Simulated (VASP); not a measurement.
TiO2: single point with PBE+D3(BJ)

The system is TiO2.

```
CELL_PARAMETERS angstrom
4.60838 0.00000 0.00000
0.00000 4.60838 0.00000
0.00000 0.00000 2.95410
ATOMIC_POSITIONS crystal
Ti 0.00000 0.00000 0.00000
Ti 0.50000 0.50000 0.50000
O 0.30437 0.30437 0.00000
O 0.69563 0.69563 0.00000
O 0.19563 0.80437 0.50000
O 0.80437 0.19563 0.50000
```

```json
{
  "Program": "VASP 6.6.1",
  "Task": "single point",
  "Functional": "PBE",
  "Dispersion": "D3(BJ)",
  "Potentials or basis": "VASP PAW PBE potentials, release 64 (Ti_sv, O)",
  "Cutoff": "600 eV",
  "k mesh": "6 × 6 × 10",
  "Occupations": "gaussian, width 0.02 eV",
  "Spin": "no spin polarisation",
  "Dipole correction": "no",
  "Further INCAR settings": "ALGO = Normal; EDIFF = 1e-06; NBANDS = 33"
}
```

```yaml
Pressure: 0.4 GPa
Largest_force: 0.024 eV/Å
Band_gap_on_the_k_mesh: 1.84 eV
Dispersion_energy_per_atom: -0.247 eV
```

Forces in eV/Å, atoms in the order of the input:
```
Ti   0.000  0.000  0.000
Ti   0.000  0.000  0.000
O   -0.017 -0.017  0.000
O    0.017  0.017  0.000
O    0.017 -0.017  0.000
O   -0.017  0.017  0.000
```

Stress tensor (GPa, compression positive):
```
0.28 0.00 0.00
0.00 0.28 0.00
0.00 0.00 0.60
```

Levels at points of the mesh, in eV from the valence-band top:
```tsv
k point	band 20	band 21	band 22	band 23	band 24	band 25	band 26	band 27	band 28	band 29
(0.00, 0.00, 0.00)	-1.95	-0.69	-0.45	-0.45	0.00	1.84	2.13	2.39	2.49	2.49
(0.50, 0.00, 0.00)	-3.05	-1.62	-1.62	-0.74	-0.74	2.51	2.51	3.00	3.00	3.54
(0.50, 0.50, 0.00)	-2.18	-1.29	-1.29	-1.07	-1.07	1.88	1.88	2.51	2.51	3.81
(0.00, 0.00, 0.50)	-2.77	-2.34	-2.34	-1.42	-1.42	2.94	2.94	3.18	3.18	3.63
(0.50, 0.00, 0.50)	-2.37	-2.03	-2.03	-1.03	-1.03	1.89	1.89	3.20	3.20	3.87
(0.50, 0.50, 0.50)	-2.75	-1.28	-1.28	-0.67	-0.67	2.58	2.58	3.18	3.18	3.22
```

Run time: 110 s on 1 thread of Intel Xeon 8481C, with other jobs on the host, peak memory 0.27 GiB.

A k mesh can miss the band edges.
